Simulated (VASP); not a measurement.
Set up this calculation in VASP 6.6.1, as the native input.

```yaml
Task: single point
Functional: PBEsol
Potentials_or_basis: VASP PAW PBE potentials, release 64 (Ga_d, Sb)
Cutoff: 520 eV
k_mesh: 1 × 1 × 1
Occupations: gaussian, width 0.1 eV
Spin: no spin polarisation
Dipole_correction: no
Further_INCAR_settings: ALGO = Normal; EDIFF = 1e-06; NBANDS = 30
```

The structure of Ga3Sb lies in POSCAR:

```
Ga3Sb
1.0
   -2.1587990000      2.1587990000      4.7604840000
    2.1587990000     -2.1587990000      4.7604840000
    2.1587990000      2.1587990000     -4.7604840000
Ga Sb
3 1
Direct
    0.7500000000      0.2500000000      0.5000000000
    0.2500000000      0.7500000000      0.5000000000
    0.5000000000      0.5000000000      0.0000000000
    0.0000000000      0.0000000000      0.0000000000
```

The input as run:

INCAR

```
SYSTEM = Ga3Sb
PREC     = Accurate       ! precision mode
ENCUT    = 520            ! plane-wave cutoff, eV
EDIFF    = 1E-6           ! SCF threshold, eV
ISMEAR   = 0              ! smearing method
SIGMA    = 0.1            ! smearing width, eV
LREAL    = .FALSE.        ! projectors in reciprocal space
LASPH    = .TRUE.         ! aspherical terms in the spheres
NELM     = 100            ! most SCF steps
ALGO     = Normal         ! electronic algorithm
ISIF     = 2              ! what is computed and relaxed
LWAVE    = .FALSE.        ! write WAVECAR
LCHARG   = .FALSE.        ! write CHGCAR
GGA      = PS             ! functional
NBANDS   = 30             ! bands
```

KPOINTS

```
Automatic mesh
0
G
  1 1 1
  0 0 0
```

Potentials or basis: VASP PAW PBE potentials, release 64 (Ga_d, Sb).

Launch:

```console
$ cat potpaw_PBE.64/Ga_d/POTCAR potpaw_PBE.64/Sb/POTCAR > POTCAR
$ mpirun -np 1 vasp_gam > vasp.out
```

It gave:

* Pressure: 24.9 GPa

Caveat: the k points lie up to 1.60 Å⁻¹ apart, too coarse for converged energies, forces and pressures; the PAW data sets were made with another functional, which shifts forces and pressure a little.

Run time: 59 s on 1 thread of Intel(R) Xeon(R) Platinum 8259CL CPU @ 2.50GHz (Skylake/Cascade Lake), on a shared host, peak memory 0.24 GiB.
